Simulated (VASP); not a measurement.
# PbSe (Fm-3m) in VASP: settings compared, part 2 of 2

VASP 6.6.1. Earlier steps stand in the parts before.

## Step 3: Single point, PBEsol

Input file INCAR:

```
PREC = Accurate
ENCUT = 520
EDIFF = 1E-6
ISMEAR = -1
SIGMA = 0.05
LREAL = Auto
LASPH = T
NELM = 100
ALGO = Normal
ISIF = 2
LWAVE = F
LCHARG = F
GGA = PS
NBANDS = 358
```

Input file KPOINTS:

```
Automatic mesh
0
Gamma
  1 1 1
```

Input file POSCAR:

```
PbSe
1.0
   12.2000000000      0.0000000000      0.0000000000
    0.0000000000     12.2000000000      0.0000000000
    0.0000000000      0.0000000000     12.2000000000
Se Pb
32 32
Direct
    0.2500000000      0.0000000000      0.0000000000
    0.2500000000      0.0000000000      0.5000000000
    0.2500000000      0.5000000000      0.0000000000
    0.2500000000      0.5000000000      0.5000000000
    0.7500000000      0.0000000000      0.0000000000
    0.7500000000      0.0000000000      0.5000000000
    0.7500000000      0.5000000000      0.0000000000
    0.7500000000      0.5000000000      0.5000000000
    0.0000000000      0.2500000000      0.0000000000
    0.0000000000      0.2500000000      0.5000000000
    0.0000000000      0.7500000000      0.0000000000
    0.0000000000      0.7500000000      0.5000000000
    0.5000000000      0.2500000000      0.0000000000
    0.5000000000      0.2500000000      0.5000000000
    0.5000000000      0.7500000000      0.0000000000
    0.5000000000      0.7500000000      0.5000000000
    0.0000000000      0.0000000000      0.2500000000
    0.0000000000      0.0000000000      0.7500000000
    0.0000000000      0.5000000000      0.2500000000
    0.0000000000      0.5000000000      0.7500000000
    0.5000000000      0.0000000000      0.2500000000
    0.5000000000      0.0000000000      0.7500000000
    0.5000000000      0.5000000000      0.2500000000
    0.5000000000      0.5000000000      0.7500000000
    0.2500000000      0.2500000000      0.2500000000
    0.2500000000      0.2500000000      0.7500000000
    0.2500000000      0.7500000000      0.2500000000
    0.2500000000      0.7500000000      0.7500000000
    0.7500000000      0.2500000000      0.2500000000
    0.7500000000      0.2500000000      0.7500000000
    0.7500000000      0.7500000000      0.2500000000
    0.7500000000      0.7500000000      0.7500000000
    0.0000000000      0.0000000000      0.0000000000
    0.0000000000      0.0000000000      0.5000000000
    0.0000000000      0.5000000000      0.0000000000
    0.0000000000      0.5000000000      0.5000000000
    0.5000000000      0.0000000000      0.0000000000
    0.5000000000      0.0000000000      0.5000000000
    0.5000000000      0.5000000000      0.0000000000
    0.5000000000      0.5000000000      0.5000000000
    0.2500000000      0.2500000000      0.0000000000
    0.2500000000      0.2500000000      0.5000000000
    0.2500000000      0.7500000000      0.0000000000
    0.2500000000      0.7500000000      0.5000000000
    0.7500000000      0.2500000000      0.0000000000
    0.7500000000      0.2500000000      0.5000000000
    0.7500000000      0.7500000000      0.0000000000
    0.7500000000      0.7500000000      0.5000000000
    0.2500000000      0.0000000000      0.2500000000
    0.2500000000      0.0000000000      0.7500000000
    0.2500000000      0.5000000000      0.2500000000
    0.2500000000      0.5000000000      0.7500000000
    0.7500000000      0.0000000000      0.2500000000
    0.7500000000      0.0000000000      0.7500000000
    0.7500000000      0.5000000000      0.2500000000
    0.7500000000      0.5000000000      0.7500000000
    0.0000000000      0.2500000000      0.2500000000
    0.0000000000      0.2500000000      0.7500000000
    0.0000000000      0.7500000000      0.2500000000
    0.0000000000      0.7500000000      0.7500000000
    0.5000000000      0.2500000000      0.2500000000
    0.5000000000      0.2500000000      0.7500000000
    0.5000000000      0.7500000000      0.2500000000
    0.5000000000      0.7500000000      0.7500000000
```

Potentials or basis: VASP PAW PBE potentials, release 64 (Se, Pb_d).

Run with:

```bash
$ cat potpaw_PBE.64/Se/POTCAR potpaw_PBE.64/Pb_d/POTCAR > POTCAR
$ mpirun -np 1 vasp_gam > vasp.out
```

OUTCAR:

```text
PREC = Accurate
   ENCUT = 520
   EDIFF = 1E-6
   ISMEAR = -1
   LREAL = Auto
   LASPH = T
   NELM = 100
   ISIF = 2
   GGA = PS

 ion  position               nearest neighbor table
   1  0.250  0.000  0.000-  33 3.05  37 3.05  41 3.05  43 3.05  49 3.05  50 3.05
   2  0.250  0.000  0.500-  34 3.05  38 3.05  42 3.05  44 3.05  49 3.05  50 3.05
   3  0.250  0.500  0.000-  35 3.05  39 3.05  41 3.05  43 3.05  51 3.05  52 3.05
   4  0.250  0.500  0.500-  36 3.05  40 3.05  42 3.05  44 3.05  51 3.05  52 3.05
   5  0.750  0.000  0.000-  33 3.05  37 3.05  45 3.05  47 3.05  53 3.05  54 3.05
   6  0.750  0.000  0.500-  34 3.05  38 3.05  46 3.05  48 3.05  53 3.05  54 3.05
[... 56 lines left out ...]
  63  0.500  0.750  0.250-  15 3.05  16 3.05  21 3.05  23 3.05  27 3.05  31 3.05
  64  0.500  0.750  0.750-  15 3.05  16 3.05  22 3.05  24 3.05  28 3.05  32 3.05

  LATTYP: Found a simple cubic cell.
 ALAT       =    12.2000000000

  Lattice vectors:

 A1 = (  12.2000000000,   0.0000000000,   0.0000000000)
 A2 = (   0.0000000000,  12.2000000000,   0.0000000000)
 A3 = (   0.0000000000,   0.0000000000,  12.2000000000)

Analysis of symmetry for initial positions (statically):
[... 177 lines left out ...]
  band No.  band energies     occupation
      1     -11.9282      2.00000
      2     -11.9282      2.00000
      3     -11.9282      2.00000
      4     -11.8903      2.00000
      5     -11.8903      2.00000
      6     -11.8903      2.00000
[... 324 lines left out ...]
    331       6.3736      0.00000
    332       6.3736      0.00000
 [bands above 332 left out]

------------------------ aborting loop because EDIFF is reached ----------------------------------------

  FORCE on cell =-STRESS in cart. coord.  units (eV):
  Direction    XX          YY          ZZ          XY          YZ          ZX
  --------------------------------------------------------------------------------------
  -------------------------------------------------------------------------------------
  Total       24.6300126     24.6300126     24.6300126     -0.0000000      0.0000000     -0.0000000
  in kB       21.7318012     21.7318012     21.7318012     -0.0000000      0.0000000     -0.0000000
  external PRESSURE =      21.7318012 kB  Pullay stress =       0.0000000 kB

 VOLUME and BASIS-vectors are now :
 -----------------------------------------------------------------------------
  energy-cutoff  :      520.00
  volume of cell :     1815.85
      direct lattice vectors                 reciprocal lattice vectors
    12.200000000  0.000000000  0.000000000     0.081967213  0.000000000  0.000000000
     0.000000000 12.200000000  0.000000000     0.000000000  0.081967213  0.000000000
     0.000000000  0.000000000 12.200000000     0.000000000  0.000000000  0.081967213

 POSITION                                       TOTAL-FORCE (eV/Angst)
 -----------------------------------------------------------------------------------
      3.05000      0.00000      0.00000        -0.000000      0.000000      0.000000
      3.05000      0.00000      6.10000         0.000000      0.000000     -0.000000
      3.05000      6.10000      0.00000        -0.000000      0.000000      0.000000
      3.05000      6.10000      6.10000         0.000000     -0.000000      0.000000
      9.15000      0.00000      0.00000        -0.000000      0.000000      0.000000
      9.15000      0.00000      6.10000         0.000000      0.000000     -0.000000
[... 56 lines left out ...]
      6.10000      9.15000      3.05000        -0.000000     -0.000000      0.000000
      6.10000      9.15000      9.15000         0.000000      0.000000     -0.000000
 -----------------------------------------------------------------------------------
    total drift:                                0.000000      0.000000      0.000000

  FREE ENERGIE OF THE ION-ELECTRON SYSTEM (eV)
  ---------------------------------------------------
  free  energy   TOTEN  =      -265.4101498140 eV

  energy  without entropy=     -264.9892925033  energy(sigma->0) =     -265.19972116
```

OSZICAR:

```text
N       E                     dE             d eps       ncg     rms          rms(c)
DAV:   1     0.115705477905E+05    0.11571E+05   -0.29093E+05   716   0.216E+03
DAV:   2     0.251582555176E+04   -0.90547E+04   -0.89302E+04   716   0.660E+02
DAV:   3     0.145693784861E+03   -0.23701E+04   -0.22834E+04   850   0.311E+02
DAV:   4    -0.242750197666E+03   -0.38844E+03   -0.36292E+03   952   0.112E+02
DAV:   5    -0.274771511191E+03   -0.32021E+02   -0.31101E+02   880   0.247E+01    0.153E+01
DAV:   6    -0.265765883136E+03    0.90056E+01   -0.29303E+01   960   0.959E+00    0.842E+00
DAV:   7    -0.265502086416E+03    0.26380E+00   -0.10968E+01  1032   0.390E+00    0.466E+00
DAV:   8    -0.266011630138E+03   -0.50954E+00   -0.63028E+00   882   0.481E+00    0.368E+00
DAV:   9    -0.265396164481E+03    0.61547E+00   -0.25546E+00   856   0.294E+00    0.418E-01
DAV:  10    -0.265409817623E+03   -0.13653E-01   -0.12243E-01   930   0.510E-01    0.233E-01
DAV:  11    -0.265410230603E+03   -0.41298E-03   -0.81689E-03  1008   0.134E-01    0.722E-02
DAV:  12    -0.265410183867E+03    0.46735E-04   -0.54197E-04   876   0.693E-02    0.565E-02
DAV:  13    -0.265410209810E+03   -0.25943E-04   -0.14471E-04   856   0.391E-02    0.385E-02
DAV:  14    -0.265410152998E+03    0.56812E-04   -0.35677E-04   912   0.234E-02    0.137E-02
DAV:  15    -0.265410150253E+03    0.27451E-05   -0.32404E-05   696   0.887E-03    0.238E-03
DAV:  16    -0.265410149814E+03    0.43907E-06   -0.10286E-06   504   0.220E-03
   1 F= -.26541015E+03 E0= -.26519972E+03  d E =-.420857E+00
```

Run time: 23 min. Hardware: 1 thread of Oxide Virtual Turin-like, shared host; peak memory 1.6 GiB.

Results:

| Property | Result |
| --- | --- |
| Free energy | -265.4101 eV |
| Pressure | 2.2 GPa |

Levels at points of the mesh, in eV from the Fermi level:
```csv
k point,band 317,band 318,band 319,band 320,band 321,band 322,band 323,band 324
"(0.00, 0.00, 0.00)",-0.06,-0.06,-0.06,-0.06,0.06,0.06,0.06,0.06
```

Caveat: the k points lie up to 0.52 Å⁻¹ apart; this odd mesh misses L, so gap, dielectric constants and Born charges aren't listed; the PAW data sets were made with another functional, which shifts forces and pressure a little; spin-orbit coupling is left out, which moves the levels of the heavy elements.
